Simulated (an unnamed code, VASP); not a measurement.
# Two plane-wave programs on Mo16S31

```xyz
47
Lattice="6.3200 0.0000 0.0000 0.0000 10.9466 0.0000 -1.5800 -0.9122 12.3000" Properties=species:S:1:pos:R:3 pbc="T T T"
Mo    0.0028    0.0011   -0.0018
Mo    3.1623    0.0006    0.0067
Mo    1.5817    2.7373    0.0067
Mo    1.5513    0.8831    6.1718
Mo    4.7435    2.7372    0.0064
Mo    4.7719    0.8837    6.1711
Mo    3.1626    5.4754    0.0103
Mo    3.1622    3.6303    6.0940
Mo    0.0022    5.4751    0.0104
Mo    0.0014    3.6080    6.1156
Mo    4.7427    8.2130    0.0095
Mo    4.7412    6.3868    6.1038
Mo    1.5818    8.2132    0.0090
Mo    1.5806    6.3865    6.1032
Mo    0.0004    9.1707    6.1767
Mo    3.1614    9.1544    6.1665
S     3.1588   -0.0052    4.6007
S     1.5478    2.6484    4.5599
S     1.5806    0.9143   10.7416
S     4.7738    2.6485    4.5573
S     4.7425    0.9165   10.7368
S     3.1607    5.4740    4.5293
S     3.1614    3.6529   10.7429
S    -0.0003    5.4484    4.5476
S     0.0013    3.6524   10.7431
S     4.7616    8.2969    4.5948
S     4.7409    6.3862   10.7436
S     1.5575    8.2966    4.5952
S     1.5814    6.3864   10.7437
S     0.0037    9.1228   10.7379
S     3.1593    9.1217   10.7388
S     0.0007    0.0064    7.7383
S     3.1628    0.0427    7.7349
S     1.5980    2.7223    7.6874
S     3.1641    1.8256    1.5724
S     4.7268    2.7217    7.6875
S     0.0039    1.8181    1.5703
S     3.1616    5.4605    7.6618
S     4.7434    4.5593    1.5738
S     0.0022    5.4643    7.6573
S     1.5839    4.5599    1.5737
S     4.7604    8.1949    7.7091
S     0.0036    7.3022    1.5769
S     1.5639    8.1969    7.7077
S     3.1630    7.3028    1.5757
S     1.5784   10.0433    1.5738
S     4.7484   10.0431    1.5746
```

Alike in both runs: functional PBE; k mesh 2 × 1 × 1; occupations gaussian, width 0.05 eV; collinear spin.

The unnamed code relaxed the structure, and its values are those at the end. VASP's run is a single point on that final structure, the one shown.

|  | VASP | unnamed code |
| --- | --- | --- |
| version | VASP 6.6.1 | unnamed code |
| potentials or method | VASP PAW PBE potentials, release 64 (Mo_sv, S) | scalar-relativistic, plane waves, PAW |
| plane-wave cutoff (eV) | 520 | 420 |
| valence electrons in the cell | 410 | 410 |

|  | VASP | unnamed code | unnamed code less VASP |
| --- | --- | --- | --- |
| rms of the force components (eV/Å) | 0.012 | 0.009 | -0.0026 |
| net moment per atom (μB) | 0.00 | 0.00 | 0.000 |

The unnamed code's warnings: seeded moment not kept.

The k mesh is coarse, so the values compare programs but aren't converged.

How long it took:

- unnamed code: 216 s of wall time on 4 threads of an Arm Neoverse N1, started by `dft run input.yaml --threads 4 --pin off --max-ram 10240MiB --backend cpu --events-out ev --progress --plain --runs-dir out`.

Each time is that of a single run on a shared host, so it is rough. The unnamed code's time covers its whole relaxation, of 5 steps. The unnamed code was a development build.
